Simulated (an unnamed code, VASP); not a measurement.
# BN in VASP and in the unnamed code

```xyz
2
Lattice="2.4690 0.0000 0.0000 -1.2345 2.1382 0.0000 0.0000 0.0000 28.0000" Properties=species:S:1:pos:R:3 pbc="T T T"
B     0.0000    1.4255   14.0715
N     1.2345    0.7127   13.9285
```

Alike in both runs: task single point; functional PBE; k mesh 12 × 12 × 1; occupations gaussian, width 0.02 eV; no spin polarisation.

|  | VASP | unnamed code |
| --- | --- | --- |
| version | VASP 6.6.1 | unnamed code |
| potentials or method | VASP PAW PBE potentials, release 64 (B, N) | scalar-relativistic, plane waves, PAW |
| plane-wave cutoff (eV) | 520 | 420 |
| valence electrons in the cell | 8 | 8 |

The unnamed code gave:

```
gap on the k mesh at the Fermi level (eV) : 4.24
least direct gap on the mesh (eV)         : 4.67
rms of the force components (eV/Å)        : 1.166
```

Task: Which values does VASP return?

Result: gap on the k mesh at the Fermi level (eV): 4.24; least direct gap on the mesh (eV): 4.66; rms of the force components (eV/Å): 1.170.

Atom by atom the forces differ by 0.004 eV/Å (rms over components).

How long it took:

- unnamed code: 1.6 s of wall time on 1 thread of an AMD EPYC 9R45 (Zen 5), started by `dft run input.yaml --threads 1 --pin off --max-ram 3072MiB --backend cpu --events-out ev --progress --plain --runs-dir out`.

Each run was timed once on a shared host, so it is rough. A run may also have computed things that aren't shown. The unnamed code was a development build. These times show the scale of the cost.
